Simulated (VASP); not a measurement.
## CuH2: single point with PBE

The system is CuH2.

```
Cu H
1.0
     4.86284    0.00000    0.00000
     0.00000    5.22823    0.00000
     0.00000    0.00000    2.38546
Cu H
2 4
Direct
  0.00000 0.00000 0.00000
  0.50000 0.50000 0.50000
  0.67121 0.63964 0.00000
  0.82879 0.13964 0.50000
  0.17121 0.86036 0.50000
  0.32879 0.36036 0.00000
```

This cell differs from its parent crystal: atoms taken out.

* Program: VASP 6.6.1
* Task: single point
* Functional: PBE
* Potentials or basis: VASP PAW PBE potentials, release 64 (Cu_sv_GW, H_h)
* Cutoff: 1230 eV
* k mesh: 4 × 4 × 6
* Occupations: gaussian, width 0.1 eV
* Spin: no spin polarisation

```
Pressure               : -0.4 GPa
Largest force          : 0.005 eV/Å
Band gap on the k mesh : zero (bands 21 and 22 overlap by 5.33 eV)
```

Forces in eV/Å, atoms in the order of the input:
```
Cu   0.000  0.000  0.000
Cu   0.000  0.000  0.000
H   -0.004 -0.003  0.000
H    0.004 -0.003  0.000
H   -0.004  0.003  0.000
H    0.004  0.003  0.000
```

Stress tensor (GPa, compression positive):
```
-0.27  0.00  0.00
 0.00 -0.56  0.00
 0.00  0.00 -0.43
```

Levels at points of the mesh, in eV from the Fermi level:
| k point | band 17 | band 18 | band 19 | band 20 | band 21 | band 22 | band 23 | band 24 | band 25 | band 26 |
| --- | --- | --- | --- | --- | --- | --- | --- | --- | --- | --- |
| (0.00, 0.00, 0.00) | -2.65 | -2.65 | -2.63 | -2.10 | -2.10 | -1.81 | 3.86 | 4.88 | 5.04 | 6.04 |
| (0.50, 0.00, 0.00) | -2.65 | -2.65 | -2.10 | -2.10 | -1.72 | -1.72 | 2.50 | 2.50 | 8.64 | 8.64 |
| (0.00, 0.50, 0.00) | -2.65 | -2.65 | -2.10 | -2.10 | -1.74 | -1.74 | 3.01 | 3.01 | 8.06 | 8.06 |
| (0.50, 0.50, 0.00) | -2.65 | -2.65 | -2.36 | -2.36 | -2.10 | -2.10 | 4.25 | 4.25 | 8.56 | 8.56 |
| (0.00, 0.00, 0.50) | -2.53 | -2.53 | -1.95 | -1.95 | 3.23 | 3.23 | 4.54 | 4.54 | 7.39 | 7.39 |
| (0.50, 0.00, 0.50) | -2.51 | -2.51 | -2.18 | -2.18 | 2.60 | 2.60 | 5.67 | 5.67 | 6.79 | 6.79 |
| (0.00, 0.50, 0.50) | -2.52 | -2.52 | -2.18 | -2.18 | 2.64 | 2.64 | 5.50 | 5.50 | 7.30 | 7.30 |
| (0.50, 0.50, 0.50) | -2.51 | -2.51 | -2.03 | -2.03 | 2.80 | 2.80 | 4.21 | 4.21 | 5.94 | 5.94 |

Wall time 4.3 min on 1 thread of Intel(R) Xeon(R) Platinum 8488C (Sapphire Rapids), on a shared host, peak memory 0.45 GiB.

Caveat: the k points lie up to 0.44 Å⁻¹ apart, too coarse for converged energies and pressures of a metal; the cell differs from its parent crystal (atoms taken out).
